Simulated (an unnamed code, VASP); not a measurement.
# One calculation of RbBr3, two programs

```
Rb Br
1.0
    -2.25857    2.25857    6.43700
     2.25857   -2.25857    6.43700
     2.25857    2.25857   -6.43700
Rb Br
1 3
Direct
  0.00000 0.00000 0.00000
  0.75000 0.25000 0.50000
  0.25000 0.75000 0.50000
  0.50000 0.50000 0.00000
```

Alike in both runs: task single point; functional PBE; k mesh 14 × 14 × 14; occupations gaussian, width 0.5 eV; no spin polarisation.

|  | VASP | unnamed code |
| --- | --- | --- |
| version | VASP 6.6.1 | unnamed code |
| potentials or method | VASP PAW PBE potentials, release 64 (Rb_sv, Br) | scalar-relativistic, plane waves, PAW |
| plane-wave cutoff (eV) | 500 | 420 |
| valence electrons in the cell | 30 | 30 |

VASP gave:

| Property | Result |
| --- | --- |
| gap on the k mesh at the Fermi level (eV) | none |
| pressure (GPa) | 1.2 |
| traceless stress, the component that is largest in VASP (GPa) | -0.20 |

What did the unnamed code give for the same quantities?

gap on the k mesh at the Fermi level (eV): none; pressure (GPa): 1.1; traceless stress, the component that is largest in VASP (GPa): -0.17.

A gap of «none» marks a metal or a gap that the smearing closes.
